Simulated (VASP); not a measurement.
# Si4BBr2 (P-3m1) in VASP: single point with PBE

Aim: the single point of Si4BBr2 with PBE.

Program: VASP 6.6.1. These are calculated values, not measurements. Logs are shortened: lines on timing, memory, paths and dates and some standing lists are left out, and cuts for length are marked.

**1. The cell of the first run**

It takes space group P-3m1 (No. 164, trigonal). Conventional cell: a = 3.635 Å, b = 3.635 Å, c = 13.577 Å, α = 90.00°, β = 90.00°, γ = 120.00°. Within 3.0 Å of Si (site symmetry 3m) lie 1 Br at 2.26 Å and 3 B at 2.30 Å and 3 Si at 2.83 Å. Within 2.9 Å of Si (site symmetry 3m) lie 3 Si at 2.22 Å. Within 3.0 Å of B (site symmetry -3m) lie 6 Si at 2.30 Å. Br (site symmetry 3m) has 1 Si at 2.26 Å within 3.0 Å.

The cell was generated, and may not be a known phase.

**2. Single point, PBE**

INCAR

```
SYSTEM = Si4BBr2
PREC     = Accurate       ! precision mode
ENCUT    = 500            ! plane-wave cutoff, eV
EDIFF    = 1E-6           ! SCF threshold, eV
ISMEAR   = 0              ! smearing method
SIGMA    = 0.1            ! smearing width, eV
LREAL    = .FALSE.        ! projectors in reciprocal space
LASPH    = .TRUE.         ! aspherical terms in the spheres
NELM     = 120            ! most SCF steps
ALGO     = Normal         ! electronic algorithm
ISIF     = 2              ! what is computed and relaxed
LWAVE    = .FALSE.        ! write WAVECAR
LCHARG   = .FALSE.        ! write CHGCAR
GGA      = PE             ! functional
NBANDS   = 26             ! bands
GGA_COMPAT= .FALSE.
```

KPOINTS

```
Automatic mesh
0
G
  6 6 2
  0 0 0
```

POSCAR

```
Si4BBr2
1.0
    3.6347773303      0.0000000000      0.0000000000
   -1.8173886652      3.1478095052      0.0000000000
    0.0000000000      0.0000000000     13.5770241113
Si B Br
4 1 2
Direct
    0.3333333333      0.6666666667      0.5701945275
    0.6666666667      0.3333333333      0.4298054725
    0.3333333333      0.6666666667      0.0266222653
    0.6666666667      0.3333333333      0.9733777347
    0.0000000000      0.0000000000      0.5000000000
    0.6666666667      0.3333333333      0.2636673944
    0.3333333333      0.6666666667      0.7363326056
```

Potentials or basis: VASP PAW PBE potentials, release 64 (Si, B, Br).

Command:

```console
$ cat potpaw_PBE.64/Si/POTCAR potpaw_PBE.64/B/POTCAR potpaw_PBE.64/Br/POTCAR > POTCAR
$ mpirun -np 1 vasp_std > vasp.out
```

OUTCAR:

```text
SYSTEM = Si4BBr2
   PREC = Accurate
   ENCUT = 500
   EDIFF = 1E-6
   ISMEAR = 0
   LREAL = .FALSE.
   LASPH = .TRUE.
   NELM = 120
   ISIF = 2
   GGA = PE

 ion  position               nearest neighbor table
   1  0.333  0.667  0.570-   7 2.26   5 2.30   5 2.30   5 2.30   2 2.83   2 2.83   2 2.83
   2  0.667  0.333  0.430-   6 2.26   5 2.30   5 2.30   5 2.30   1 2.83   1 2.83   1 2.83
   3  0.333  0.667  0.027-   4 2.22   4 2.22   4 2.22
   4  0.667  0.333  0.973-   3 2.22   3 2.22   3 2.22
   5  0.000  0.000  0.500-   1 2.30   2 2.30   2 2.30   1 2.30   2 2.30   1 2.30
   6  0.667  0.333  0.264-   2 2.26
   7  0.333  0.667  0.736-   1 2.26

  LATTYP: Found a hexagonal cell.
 ALAT       =     3.6347773303
 C/A-ratio  =     3.7353111009

  Lattice vectors:

 A1 = (   3.6347773303,   0.0000000000,   0.0000000000)
 A2 = (  -1.8173886652,   3.1478095052,   0.0000000000)
 A3 = (   0.0000000000,   0.0000000000,  13.5770241113)

Analysis of symmetry for initial positions (statically):
=====================================================================
 Subroutine PRICEL returns:
 Original cell was already a primitive cell.

 Routine SETGRP: Setting up the symmetry group for a
 hexagonal supercell.

 Subroutine GETGRP returns: Found 12 space group operations
 (whereof 12 operations were pure point group operations)
 out of a pool of 24 trial point group operations.

The static configuration has the point symmetry D_3d.

Analysis of symmetry for dynamics (positions and initial velocities):
=====================================================================
 Subroutine PRICEL returns:
 Original cell was already a primitive cell.

 Routine SETGRP: Setting up the symmetry group for a
 hexagonal supercell.

 Subroutine GETGRP returns: Found 12 space group operations
 (whereof 12 operations were pure point group operations)
 out of a pool of 24 trial point group operations.

The dynamic configuration has the point symmetry D_3d.

 Subroutine INISYM returns: Found 12 space group operations
 (whereof 12 operations are pure point group operations),
 and found     1 'primitive' translations

----------------------------------------------------------------------------------------

                                     Primitive cell

  volume of cell :     155.3427

  direct lattice vectors                    reciprocal lattice vectors
     3.634777330  0.000000000  0.000000000     0.275120017  0.158840616  0.000000000
    -1.817388665  3.147809505  0.000000000     0.000000000  0.317681231  0.000000000
     0.000000000  0.000000000 13.577024111     0.000000000  0.000000000  0.073653843

  length of vectors
     3.634777330  3.634777330 13.577024111     0.317681231  0.317681231  0.073653843

  position of ions in fractional coordinates (direct lattice)
     0.333333333  0.666666667  0.570194527
     0.666666667  0.333333333  0.429805472
     0.333333333  0.666666667  0.026622265
     0.666666667  0.333333333  0.973377735
     0.000000000  0.000000000  0.500000000
     0.666666667  0.333333333  0.263667394
     0.333333333  0.666666667  0.736332606

  ion indices of the primitive-cell ions
   primitive index   ion index
                 1           1
                 2           2
                 3           3
                 4           4
                 5           5
                 6           6
                 7           7

----------------------------------------------------------------------------------------

 KPOINTS: Automatic mesh

Automatic generation of k-mesh.
 Grid dimensions read from file:
 generate k-points for:    6    6    2

 Generating k-lattice:

  Cartesian coordinates                     Fractional coordinates (reciprocal lattice)
     0.045853336  0.026473436  0.000000000     0.166666667 -0.000000000  0.000000000
     0.000000000  0.052946872  0.000000000     0.000000000  0.166666667  0.000000000
     0.000000000  0.000000000  0.036826921     0.000000000  0.000000000  0.500000000

  Length of vectors
     0.052946872  0.052946872  0.036826921

  Shift w.r.t. Gamma in fractional coordinates (k-lattice)
     0.000000000  0.000000000  0.000000000

 Subroutine IBZKPT returns following result:
 ===========================================

 Found     14 irreducible k-points:

 Following reciprocal coordinates:
            Coordinates               Weight
  0.000000  0.000000  0.000000      1.000000
  0.166667 -0.000000  0.000000      6.000000
  0.333333 -0.000000  0.000000      6.000000
  0.500000 -0.000000  0.000000      3.000000
  0.166667  0.166667  0.000000      6.000000
  0.333333  0.166667  0.000000     12.000000
  0.333333  0.333333  0.000000      2.000000
  0.000000  0.000000  0.500000      1.000000
  0.166667 -0.000000  0.500000      6.000000
  0.333333 -0.000000  0.500000      6.000000
  0.500000 -0.000000  0.500000      3.000000
  0.166667  0.166667  0.500000      6.000000
  0.333333  0.166667  0.500000     12.000000
  0.333333  0.333333  0.500000      2.000000
   k-points           NKPTS =     14   k-points in BZ     NKDIM =     14   number of bands    NBANDS=     26
   number of dos      NEDOS =    301   number of ions     NIONS =      7
   total plane-waves  NPLWV =  78400
   dimension x,y,z NGX =    28 NGY =   28 NGZ =  100
   dimension x,y,z NGXF=    56 NGYF=   56 NGZF=  200
   ions per type =               4   1   2
   NGX,Y,Z   is equivalent  to a cutoff of  12.81, 12.81, 12.24 a.u.
   NGXF,Y,Z  is equivalent  to a cutoff of  25.61, 25.61, 24.49 a.u.
 SYSTEM =  Si4BBr2
   PREC   = accura    normal or accurate (medium, high low for compatibility)
   ISTART =      0    job   : 0-new  1-cont  2-samecut
   ICHARG =      2    charge: 1-file 2-atom 10-const
   ISPIN  =      1    spin polarized calculation?
   LNONCOLLINEAR =      F non collinear calculations
   LSORBIT =      F    spin-orbit coupling
   LASPH  =      T    aspherical Exc in radial PAW
   ENCUT  =  500.0 eV  36.75 Ry    6.06 a.u.   6.63  6.63 24.75*2*pi/ulx,y,z
   NELM   =    120;   NELMIN=  2; NELMDL= -5     # of ELM steps
   EDIFF  = 0.1E-05   stopping-criterion for ELM
   LREAL  =      F    real-space projection
   EDIFFG = 0.1E-04   stopping-criterion for IOM
   NSW    =      0    number of steps for IOM
   IBRION =     -1    ionic relax: 0-MD 1-quasi-New 2-CG
   NFREE  =      0    steps in history (QN), initial steepest desc. (CG)
   ISIF   =      2    stress and relaxation
   ISYM   =      2    0-nonsym 1-usesym 2-fastsym
   POTIM  = 0.5000    time-step for ionic-motion
   TEBEG  =    0.0;   TEEND  =   0.0 temperature during run
   PSTRESS=    0.0 pullay stress
   NELECT =      33.0000    total number of electrons
   NUPDOWN=      -1.0000    fix difference up-down
   EMIN   =  10.00;   EMAX   =-10.00  energy-range for DOS
   EFERMI =   0.00;   METHOD = LEGACY
   ISMEAR =     0;   SIGMA  =   0.10  broadening in eV -4-tet -1-fermi 0-gaus
   EFERMI_NEDOS =   21; number of points for ismear=-14 and -15
   IALGO  =     38    algorithm
   IMIX   =      4    mixing-type and parameters
     AMIX     =   0.40;   BMIX     =  1.00
     AMIX_MAG =   1.60;   BMIX_MAG =  1.00
  volume/ion in A,a.u.               =      22.19       149.76
  Fermi-wavevector in a.u.,A,eV,Ry     =   0.976823  1.845928 12.982449  0.954183
  Thomas-Fermi vector in A             =   2.107472
   LORBIT       =      0    0 simple, 1 ext, 2 COOP (PROOUT), +10 PAW based schemes
   GGA     = PE    functional components
   LHFCALC =     F    Hartree Fock is set to
   AEXX    =    0.0000 exact exchange contribution
   IVDW    =     0    specifies the selected vdW correction
   LEPSILON=     F    determine dielectric tensor
   LRPA    =     F    only Hartree local field effects (RPA)
 non-spin polarized calculation
 Gauss-broadening in eV      SIGMA  =   0.10
  energy-cutoff  :      500.00
  volume of cell :      155.34
 maximum number of plane-waves:      3998
 NGX is ok and might be reduce to    28
   NGX = 13   NGY = 13   NGZ = 49

 number of electron      33.0000001 magnetization

 Free energy of the ion-electron system (eV)
  ---------------------------------------------------
  ext. energy  EPLUGINS =         0.00000000
  ---------------------------------------------------
  free energy    TOTEN  =       -29.83413950 eV

  energy without entropy =      -29.81728526  energy(sigma->0) =      -29.82571238

 E-fermi :   3.7932     XC(G=0):  -8.9449

 val. band max:        3.7639673911   @ k =   0.3333   0.1667   0.0000
 cond. band min:       3.8918721543   @ k =   0.3333   0.3333   0.0000
 fundamental gap:      0.1279047631
 Fermi energy:         3.7931678635

 k-point     1 :       0.0000    0.0000    0.0000
  band No.  band energies     occupation
      1     -11.9720      2.00000
      2     -11.9151      2.00000
      3      -8.5208      2.00000
      4      -7.3932      2.00000
      5      -4.0489      2.00000
      6      -1.7328      2.00000
[... 18 lines left out ...]
     25       8.0425      0.00000
     26       9.3858      0.00000

 k-point     2 :       0.1667   -0.0000    0.0000
  band No.  band energies     occupation
      1     -11.8472      2.00000
      2     -11.7996      2.00000
      3      -8.1675      2.00000
      4      -7.0216      2.00000
      5      -3.8094      2.00000
      6      -1.6404      2.00000
[... 18 lines left out ...]
     25       9.0360      0.00000
     26       9.1937      0.00000

 k-point     3 :       0.3333   -0.0000    0.0000
  band No.  band energies     occupation
      1     -11.5787      2.00000
      2     -11.5527      2.00000
      3      -7.1140      2.00000
      4      -5.9452      2.00000
      5      -3.5720      2.00000
      6      -2.2843      2.00000
[... 18 lines left out ...]
     25       9.9901      0.00000
     26      10.0196      0.00000

 k-point     4 :       0.5000   -0.0000    0.0000
  band No.  band energies     occupation
      1     -11.4315      2.00000
      2     -11.4219      2.00000
      3      -5.5058      2.00000
      4      -5.2871      2.00000
      5      -4.7486      2.00000
      6      -3.1185      2.00000
[... 18 lines left out ...]
     25       9.7083      0.00000
     26      10.5447      0.00000

 k-point     5 :       0.1667    0.1667    0.0000
  band No.  band energies     occupation
      1     -11.6491      2.00000
      2     -11.6168      2.00000
      3      -7.4635      2.00000
      4      -6.2931      2.00000
      5      -3.4525      2.00000
      6      -1.7483      2.00000
[... 18 lines left out ...]
     25       9.6809      0.00000
     26       9.9049      0.00000

 k-point     6 :       0.3333    0.1667    0.0000
  band No.  band energies     occupation
      1     -11.4349      2.00000
      2     -11.4224      2.00000
      3      -6.0750      2.00000
      4      -4.9551      2.00000
      5      -4.1242      2.00000
      6      -2.6536      2.00000
[... 137 lines left out ...]
 k-point    11 :       0.5000   -0.0000    0.5000
  band No.  band energies     occupation
      1     -11.4312      2.00000
      2     -11.4222      2.00000
      3      -5.5015      2.00000
      4      -5.2915      2.00000
      5      -4.7510      2.00000
      6      -3.1083      2.00000
[... 18 lines left out ...]
     25       9.6694      0.00000
     26      10.3219      0.00000

 k-point    12 :       0.1667    0.1667    0.5000
  band No.  band energies     occupation
      1     -11.6483      2.00000
      2     -11.6176      2.00000
      3      -7.4611      2.00000
      4      -6.3002      2.00000
      5      -3.4125      2.00000
      6      -1.8332      2.00000
[... 18 lines left out ...]
     25       9.2439      0.00000
     26       9.7766      0.00000

 k-point    13 :       0.3333    0.1667    0.5000
  band No.  band energies     occupation
      1     -11.4346      2.00000
      2     -11.4227      2.00000
      3      -6.0734      2.00000
      4      -4.9639      2.00000
      5      -4.1149      2.00000
      6      -2.6203      2.00000
[... 18 lines left out ...]
     25       9.3390      0.00000
     26      10.1068      0.00000

 k-point    14 :       0.3333    0.3333    0.5000
  band No.  band energies     occupation
      1     -11.3588      2.00000
      2     -11.3588      2.00000
      3      -4.5155      2.00000
      4      -4.5155      2.00000
      5      -4.1447      2.00000
      6      -3.5936      2.00000
[... 18 lines left out ...]
     25       9.1049      0.00000
     26      10.2721      0.00000

------------------------ aborting loop because EDIFF is reached ----------------------------------------

  FORCE on cell =-STRESS in cart. coord.  units (eV):
  Direction    XX          YY          ZZ          XY          YZ          ZX
  --------------------------------------------------------------------------------------
  -------------------------------------------------------------------------------------
  Total        0.1709435      0.1709435      0.3509247     -0.0000000     -0.0000000     -0.0000000
  in kB        1.7630810      1.7630810      3.6193754     -0.0000000     -0.0000000     -0.0000000
  external PRESSURE =       2.3818458 kB  Pullay stress =       0.0000000 kB

 VOLUME and BASIS-vectors are now :
 -----------------------------------------------------------------------------
  energy-cutoff  :      500.00
  volume of cell :      155.34
      direct lattice vectors                 reciprocal lattice vectors
     3.634777330  0.000000000  0.000000000     0.275120017  0.158840616  0.000000000
    -1.817388665  3.147809505  0.000000000     0.000000000  0.317681231  0.000000000
     0.000000000  0.000000000 13.577024111     0.000000000  0.000000000  0.073653843

 POSITION                                       TOTAL-FORCE (eV/Angst)
 -----------------------------------------------------------------------------------
     -0.00000      2.09854      7.74154        -0.000000     -0.000000     -0.017457
      1.81739      1.04927      5.83548         0.000000      0.000000      0.017457
     -0.00000      2.09854      0.36145         0.000000     -0.000000     -0.002034
      1.81739      1.04927     13.21557        -0.000000      0.000000      0.002034
      0.00000      0.00000      6.78851        -0.000000      0.000000     -0.000000
      1.81739      1.04927      3.57982         0.000000     -0.000000     -0.002305
     -0.00000      2.09854      9.99721        -0.000000      0.000000      0.002305
 -----------------------------------------------------------------------------------
    total drift:                               -0.000000      0.000000      0.000000

  FREE ENERGIE OF THE ION-ELECTRON SYSTEM (eV)
  ---------------------------------------------------
  free  energy   TOTEN  =       -29.8341395021 eV

  energy  without entropy=      -29.8172852622  energy(sigma->0) =      -29.82571238
```

Run time: 1.7 min. Hardware: 1 thread of Intel Xeon 8481C, shared host; peak memory 0.27 GiB.

Results:

- Free energy: -29.8341 eV
- Pressure: 0.2 GPa
- Largest force: 0.017 eV/Å
- Band gap on the k mesh: zero (an odd number of electrons rules out a gap without spin polarisation)

Forces in eV/Å, atoms in the order of the input:
```
Si   0.000  0.000 -0.017
Si   0.000  0.000  0.017
Si   0.000  0.000 -0.002
Si   0.000  0.000  0.002
B    0.000  0.000  0.000
Br   0.000  0.000 -0.002
Br   0.000  0.000  0.002
```

Stress tensor (GPa, compression positive):
```
0.18 0.00 0.00
0.00 0.18 0.00
0.00 0.00 0.36
```

Levels at points of the mesh, in eV from the Fermi level:
| k point | band 12 | band 13 | band 14 | band 15 | band 16 | band 17 | band 18 | band 19 | band 20 | band 21 |
| --- | --- | --- | --- | --- | --- | --- | --- | --- | --- | --- |
| (0.00, 0.00, 0.00) | -1.56 | -0.88 | -0.88 | -0.08 | -0.08 | 1.17 | 1.17 | 1.75 | 2.79 | 3.65 |
| (0.50, 0.00, 0.00) | -2.16 | -2.04 | -1.95 | -1.67 | -1.52 | -0.76 | 0.58 | 0.64 | 2.02 | 3.16 |
| (0.00, 0.00, 0.50) | -1.55 | -0.88 | -0.88 | -0.07 | -0.07 | 1.17 | 1.17 | 2.69 | 2.70 | 3.16 |
| (0.50, 0.00, 0.50) | -2.20 | -2.17 | -1.83 | -1.75 | -1.36 | -0.80 | 0.31 | 0.96 | 2.03 | 3.17 |

Caveat: an odd number of electrons without spin polarisation forces a metal; a magnetic or distorted state may lie lower.

The gap in the log of VASP goes by the Fermi energy; the results here count the filled bands.